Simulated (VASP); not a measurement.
# Si8Ge13 in VASP: single point with PBE

Aim: the single point of Si8Ge13 with PBE.

Everything below comes from runs of VASP 6.6.1. Logs are shortened: lines on timing, memory, paths and dates and some standing lists are left out, and cuts for length are marked.

### 1 The cell of the first run

The cell holds a disordered packing, 21 atoms: a = 7.563 Å, b = 7.819 Å, c = 8.064 Å, α = 88.29°, β = 90.95°, γ = 87.18°.

### 2 Single point, PBE

INCAR reads:

```
SYSTEM = Si8Ge13
PREC     = Accurate       ! precision mode
ENCUT    = 520            ! plane-wave cutoff, eV
EDIFF    = 1E-6           ! SCF threshold, eV
ISMEAR   = -1             ! smearing method
SIGMA    = 0.1861         ! smearing width, eV
LREAL    = Auto         
LASPH    = .True.         ! aspherical terms in the spheres
NELM     = 80             ! most SCF steps
ALGO     = Normal         ! electronic algorithm
ISIF     = 2              ! what is computed and relaxed
LWAVE    = .False.        ! write WAVECAR
LCHARG   = .False.        ! write CHGCAR
GGA      = PE             ! functional
NBANDS   = 123            ! bands
```

KPOINTS reads:

```
regular mesh
0
Gamma
  3 3 3
  0 0 0
```

POSCAR reads:

```
Si8Ge13
1.0
    7.5601650000      0.1896520000     -0.0661850000
    0.1896520000      7.8161600000      0.1196190000
   -0.0661850000      0.1196190000      8.0627960000
Ge Si
13 8
Direct
    0.2920325706      0.6040997233      0.6316490999
    0.5209564722      0.6848439120      0.0353767574
    0.2390314833      0.0835182886      0.5380762560
    0.1085001365      0.7536901018      0.0038835189
    0.4142183871      0.4844200846      0.2298823219
    0.3311297733      0.8303895293      0.3238097362
    0.9169107806      0.5471187327      0.1407725976
    0.8604338980      0.9747809518      0.0899638473
    0.8279468662      0.8240330732      0.8245064437
    0.1802731939      0.1599529043      0.0440739113
    0.5895823183      0.6167263317      0.7244851634
    0.4200941681      0.9839486880      0.8585454899
    0.5386864210      0.3340265232      0.8350070984
    0.9251698001      0.4943368980      0.6293919214
    0.0822312029      0.7840138152      0.4569221634
    0.5096348130      0.2634478452      0.5502749099
    0.0328134449      0.3104690694      0.3110979519
    0.7175506641      0.2029001786      0.2896801006
    0.8523638542      0.2930518213      0.9644321783
    0.6120431594      0.8860634720      0.4940910623
    0.6862577145      0.5259593575      0.4146998890
```

Potentials or basis: VASP PAW PBE potentials, release 64 (Ge_d, Si).

Run with:

```console
> cat potpaw_PBE.64/Ge_d/POTCAR potpaw_PBE.64/Si/POTCAR > POTCAR
> mpirun -np 1 vasp_std > vasp.out
```

OUTCAR:

```text
SYSTEM = Si8Ge13
   PREC = Accurate
   ENCUT = 520
   EDIFF = 1E-6
   ISMEAR = -1
   LREAL = Auto
   LASPH = .True.
   NELM = 80
   ISIF = 2
   GGA = PE

 ion  position               nearest neighbor table
   1  0.292  0.604  0.632-  11 2.37  15 2.46  14 2.94
   2  0.521  0.685  0.035-   5 2.36  11 2.63  12 2.77
   3  0.239  0.084  0.538-  16 2.54   6 2.74  15 2.77  17 2.89
   4  0.109  0.754  0.004-   7 2.47   9 2.58   8 2.61
   5  0.414  0.484  0.230-   2 2.36  21 2.56   6 2.87
   6  0.331  0.830  0.324-  15 2.22  20 2.57   3 2.74   5 2.87
   7  0.917  0.547  0.141-  17 2.39   4 2.47  19 2.54  21 2.84
   8  0.860  0.975  0.090-   9 2.49   4 2.61  18 2.64  19 2.66  10 2.90
   9  0.828  0.824  0.825-   8 2.49   4 2.58  11 2.62
  10  0.180  0.160  0.044-  19 2.70  17 2.71  12 2.72   8 2.90
  11  0.590  0.617  0.724-   1 2.37  13 2.41   9 2.62   2 2.63  21 2.72  20 2.78  14 2.80
  12  0.420  0.984  0.859-  10 2.72   2 2.77
  13  0.539  0.334  0.835-  16 2.39  11 2.41  19 2.58
  14  0.925  0.494  0.629-  21 2.48  11 2.80  15 2.93   1 2.94  17 3.08
  15  0.082  0.784  0.457-   6 2.22   1 2.46   3 2.77  14 2.93
  16  0.510  0.263  0.550-  13 2.39   3 2.54  18 2.68  21 2.72  20 3.06
  17  0.033  0.310  0.311-   7 2.39  18 2.57  10 2.71   3 2.89  14 3.08  19 3.10
  18  0.718  0.203  0.290-  17 2.57   8 2.64  16 2.68  21 2.75  19 2.91  20 3.08
  19  0.852  0.293  0.964-   7 2.54  13 2.58   8 2.66  10 2.70  18 2.91  17 3.10
  20  0.612  0.886  0.494-   6 2.57  11 2.78  21 2.94  16 3.06  18 3.08
  21  0.686  0.526  0.415-  14 2.48   5 2.56  16 2.72  11 2.72  18 2.75   7 2.84  20 2.94

  LATTYP: Found a triclinic cell.
 ALAT       =     7.8193755334
 B/A-ratio  =     1.4148552055
 C/A-ratio  =     1.7671344200
 COS(alpha) =     0.0002277651
 COS(beta)  =     0.6102676252
 COS(gamma) =     0.6849745582

  Lattice vectors:

 A1 = (  -0.1896520000,  -7.8161600000,  -0.1196190000)
 A2 = (  -0.2558370000,  -7.6965410000,   7.9431770000)
 A3 = (  -7.6836320000,  -8.1254310000,  -8.1162300000)

Analysis of symmetry for initial positions (statically):
=====================================================================
 Subroutine PRICEL returns:
 Original cell was already a primitive cell.

 Routine SETGRP: Setting up the symmetry group for a
 triclinic supercell.

 Subroutine GETGRP returns: Found  1 space group operations
 (whereof  1 operations were pure point group operations)
 out of a pool of  2 trial point group operations.

The static configuration has the point symmetry C_1 .

Analysis of symmetry for dynamics (positions and initial velocities):
=====================================================================
 Subroutine PRICEL returns:
 Original cell was already a primitive cell.

 Routine SETGRP: Setting up the symmetry group for a
 triclinic supercell.

 Subroutine GETGRP returns: Found  1 space group operations
 (whereof  1 operations were pure point group operations)
 out of a pool of  2 trial point group operations.

The dynamic configuration has the point symmetry C_1 .

 Subroutine INISYM returns: Found  1 space group operations
 (whereof  1 operations are pure point group operations),
 and found     1 'primitive' translations

----------------------------------------------------------------------------------------

                                     Primitive cell

  volume of cell :     476.0070

  direct lattice vectors                    reciprocal lattice vectors
     7.560165000  0.189652000 -0.066185000     0.132363179 -0.003229033  0.001134434
     0.189652000  7.816160000  0.119619000    -0.003229033  0.128047891 -0.001926214
    -0.066185000  0.119619000  8.062796000     0.001134434 -0.001926214  0.124064344

  length of vectors
     7.562833012  7.819375533  8.063954892     0.132407420  0.128103081  0.124084482

  position of ions in fractional coordinates (direct lattice)
     0.292032571  0.604099723  0.631649100
     0.520956472  0.684843912  0.035376757
     0.239031483  0.083518289  0.538076256
     0.108500136  0.753690102  0.003883519
     0.414218387  0.484420085  0.229882322
     0.331129773  0.830389529  0.323809736
[... 13 lines left out ...]
     0.612043159  0.886063472  0.494091062
     0.686257715  0.525959357  0.414699889

  ion indices of the primitive-cell ions
   primitive index   ion index
                 1           1
                 2           2
                 3           3
                 4           4
                 5           5
                 6           6
[... 13 lines left out ...]
                20          20
                21          21

----------------------------------------------------------------------------------------

 KPOINTS: regular mesh

Automatic generation of k-mesh.
 Grid dimensions read from file:
 generate k-points for:    3    3    3

 Generating k-lattice:

  Cartesian coordinates                     Fractional coordinates (reciprocal lattice)
     0.044121060 -0.001076344  0.000378145     0.333333333  0.000000000  0.000000000
    -0.001076344  0.042682630 -0.000642071     0.000000000  0.333333333  0.000000000
     0.000378145 -0.000642071  0.041354781     0.000000000  0.000000000  0.333333333

  Length of vectors
     0.044135807  0.042701027  0.041361494

  Shift w.r.t. Gamma in fractional coordinates (k-lattice)
     0.000000000  0.000000000  0.000000000

 Subroutine IBZKPT returns following result:
 ===========================================

 Found     14 irreducible k-points:

 Following reciprocal coordinates:
            Coordinates               Weight
  0.000000  0.000000  0.000000      1.000000
  0.333333  0.000000 -0.000000      2.000000
 -0.000000  0.333333 -0.000000      2.000000
  0.333333  0.333333  0.000000      2.000000
 -0.333333  0.333333  0.000000      2.000000
  0.000000 -0.000000  0.333333      2.000000
  0.333333 -0.000000  0.333333      2.000000
 -0.333333  0.000000  0.333333      2.000000
  0.000000  0.333333  0.333333      2.000000
  0.333333  0.333333  0.333333      2.000000
 -0.333333  0.333333  0.333333      2.000000
 -0.000000 -0.333333  0.333333      2.000000
  0.333333 -0.333333  0.333333      2.000000
 -0.333333 -0.333333  0.333333      2.000000
   k-points           NKPTS =     14   k-points in BZ     NKDIM =     14   number of bands    NBANDS=    123
   number of dos      NEDOS =    301   number of ions     NIONS =     21
   total plane-waves  NPLWV = 201600
   dimension x,y,z NGX =    56 NGY =   60 NGZ =   60
   dimension x,y,z NGXF=   112 NGYF=  120 NGZF=  120
   ions per type =              13   8
   NGX,Y,Z   is equivalent  to a cutoff of  12.31, 12.76, 12.37 a.u.
   NGXF,Y,Z  is equivalent  to a cutoff of  24.62, 25.51, 24.74 a.u.
 SYSTEM =  Si8Ge13
   PREC   = accura    normal or accurate (medium, high low for compatibility)
   ISTART =      0    job   : 0-new  1-cont  2-samecut
   ICHARG =      2    charge: 1-file 2-atom 10-const
   ISPIN  =      1    spin polarized calculation?
   LNONCOLLINEAR =      F non collinear calculations
   LSORBIT =      F    spin-orbit coupling
   LASPH  =      T    aspherical Exc in radial PAW
   ENCUT  =  520.0 eV  38.22 Ry    6.18 a.u.  14.06 14.54 14.99*2*pi/ulx,y,z
   NELM   =     80;   NELMIN=  2; NELMDL= -5     # of ELM steps
   EDIFF  = 0.1E-05   stopping-criterion for ELM
   LREAL  =      T    real-space projection
   EDIFFG = 0.1E-04   stopping-criterion for IOM
   NSW    =      0    number of steps for IOM
   IBRION =     -1    ionic relax: 0-MD 1-quasi-New 2-CG
   NFREE  =      0    steps in history (QN), initial steepest desc. (CG)
   ISIF   =      2    stress and relaxation
   ISYM   =      2    0-nonsym 1-usesym 2-fastsym
   POTIM  = 0.5000    time-step for ionic-motion
   TEBEG  =    0.0;   TEEND  =   0.0 temperature during run
   PSTRESS=    0.0 pullay stress
   NELECT =     214.0000    total number of electrons
   NUPDOWN=      -1.0000    fix difference up-down
   EMIN   =  10.00;   EMAX   =-10.00  energy-range for DOS
   EFERMI =   0.00;   METHOD = LEGACY
   ISMEAR =    -1;   SIGMA  =   0.19  broadening in eV -4-tet -1-fermi 0-gaus
   EFERMI_NEDOS =   21; number of points for ismear=-14 and -15
   IALGO  =     38    algorithm
   IMIX   =      4    mixing-type and parameters
     AMIX     =   0.40;   BMIX     =  1.00
     AMIX_MAG =   1.60;   BMIX_MAG =  1.00
  volume/ion in A,a.u.               =      22.67       152.96
  Fermi-wavevector in a.u.,A,eV,Ry     =   1.254127  2.369957 21.399726  1.572836
  Thomas-Fermi vector in A             =   2.387947
   LORBIT       =      0    0 simple, 1 ext, 2 COOP (PROOUT), +10 PAW based schemes
   GGA     = PE    functional components
   LHFCALC =     F    Hartree Fock is set to
   AEXX    =    0.0000 exact exchange contribution
   IVDW    =     0    specifies the selected vdW correction
   LEPSILON=     F    determine dielectric tensor
   LRPA    =     F    only Hartree local field effects (RPA)
 non-spin polarized calculation
  energy-cutoff  :      520.00
  volume of cell :      476.01
 maximum number of plane-waves:     12839
   NGX = 29   NGY = 29   NGZ = 29

 number of electron     214.0000004 magnetization

 Free energy of the ion-electron system (eV)
  ---------------------------------------------------
  ext. energy  EPLUGINS =         0.00000000
  ---------------------------------------------------
  free energy    TOTEN  =       -88.88666545 eV

  energy without entropy =      -87.65249527  energy(sigma->0) =      -88.26958036

 E-fermi :   4.8051     XC(G=0):  -9.7582

 val. band max:        4.8026402260   @ k =   0.3333  -0.0000   0.3333
 cond. band min:       4.8356880045   @ k =  -0.0000   0.3333  -0.0000
 fundamental gap:      0.0330477786
 Fermi energy:         4.8051129714

 k-point     1 :       0.0000    0.0000    0.0000
  band No.  band energies     occupation
      1     -20.0750      2.00000
      2     -20.0483      2.00000
      3     -20.0184      2.00000
      4     -19.9877      2.00000
      5     -19.9730      2.00000
      6     -19.9647      2.00000
[... 111 lines left out ...]
    118       6.4309      0.00032
    119       6.5861      0.00014
[... 1584 lines left out ...]
    118       6.8401      0.00004
    119       7.0816      0.00001
 [bands above 119 left out]

------------------------ aborting loop because EDIFF is reached ----------------------------------------

  FORCE on cell =-STRESS in cart. coord.  units (eV):
  Direction    XX          YY          ZZ          XY          YZ          ZX
  --------------------------------------------------------------------------------------
  -------------------------------------------------------------------------------------
  Total       -2.6064425     -5.6226466     -2.2421911      2.2463582     -2.0013210     -0.1711185
  in kB       -8.7729453    -18.9250950     -7.5469227      7.5609485     -6.7361854     -0.5759626
  external PRESSURE =     -11.7483210 kB  Pullay stress =       0.0000000 kB

 VOLUME and BASIS-vectors are now :
 -----------------------------------------------------------------------------
  energy-cutoff  :      520.00
  volume of cell :      476.01
      direct lattice vectors                 reciprocal lattice vectors
     7.560165000  0.189652000 -0.066185000     0.132363179 -0.003229033  0.001134434
     0.189652000  7.816160000  0.119619000    -0.003229033  0.128047891 -0.001926214
    -0.066185000  0.119619000  8.062796000     0.001134434 -0.001926214  0.124064344

 POSITION                                       TOTAL-FORCE (eV/Angst)
 -----------------------------------------------------------------------------------
      2.28058      4.85268      5.14579        -1.573845     -0.393469     -0.353108
      4.06606      5.45588      0.33268         0.559396      1.442513     -0.783525
      1.78734      0.76249      4.33257        -0.190317      0.145509      0.174363
      0.96296      5.91200      0.11429         1.374560      0.196469     -0.342011
      3.20822      3.89236      1.88403        -0.547990     -1.546064      1.167998
      2.63945      6.59199      2.68823         1.900247      0.350467     -1.285746
[... 13 lines left out ...]
      4.76249      7.10079      4.04924         0.183327      0.428159      0.022245
      5.26052      4.29074      3.36114         0.377771      0.036988     -0.208154
 -----------------------------------------------------------------------------------
    total drift:                                0.008120     -0.003357      0.002668

  FREE ENERGIE OF THE ION-ELECTRON SYSTEM (eV)
  ---------------------------------------------------
  free  energy   TOTEN  =       -88.8866654495 eV

  energy  without entropy=      -87.6524952693  energy(sigma->0) =      -88.26958036
```

Wall time 24 min (1 thread of Intel Xeon (Emerald Rapids), shared host); peak memory 0.78 GiB.

What came out:

| Quantity | Value |
| --- | --- |
| Free energy | -88.8867 eV |
| Pressure | -1.2 GPa |
| Largest force | 2.718 eV/Å |
| Band gap on the k mesh | zero (bands 107 and 108 overlap by 0.21 eV) |

Forces in eV/Å, atoms in the order of the input:
```
Ge  -1.574 -0.393 -0.353
Ge   0.559  1.443 -0.784
Ge  -0.190  0.146  0.174
Ge   1.375  0.196 -0.342
Ge  -0.548 -1.546  1.168
Ge   1.900  0.350 -1.286
Ge  -0.853 -0.094  0.153
Ge  -0.416  1.016  0.977
Ge  -0.297 -0.172 -1.424
Ge  -0.441  0.079  0.167
Ge   1.456  1.248 -0.208
Ge  -0.257  0.239 -0.240
Ge   0.186 -1.589  1.401
Si   0.359  0.221 -0.114
Si  -2.398 -0.203  1.263
Si   0.156 -0.379 -1.193
Si   0.033 -0.976  0.815
Si   0.213  0.025  0.197
Si   0.177 -0.076 -0.187
Si   0.183  0.428  0.022
Si   0.378  0.037 -0.208
```

Levels at points of the mesh, in eV from the Fermi level:
```
           k point  band 105  band 106  band 107  band 108  band 109  band 110
(0.00, 0.00, 0.00)     -0.32     -0.25      0.18      0.26      0.37      0.65
```

Caveat: the atoms stand as in a frame of molecular dynamics.

The gap in the log of VASP goes by the Fermi energy; the results here count the filled bands.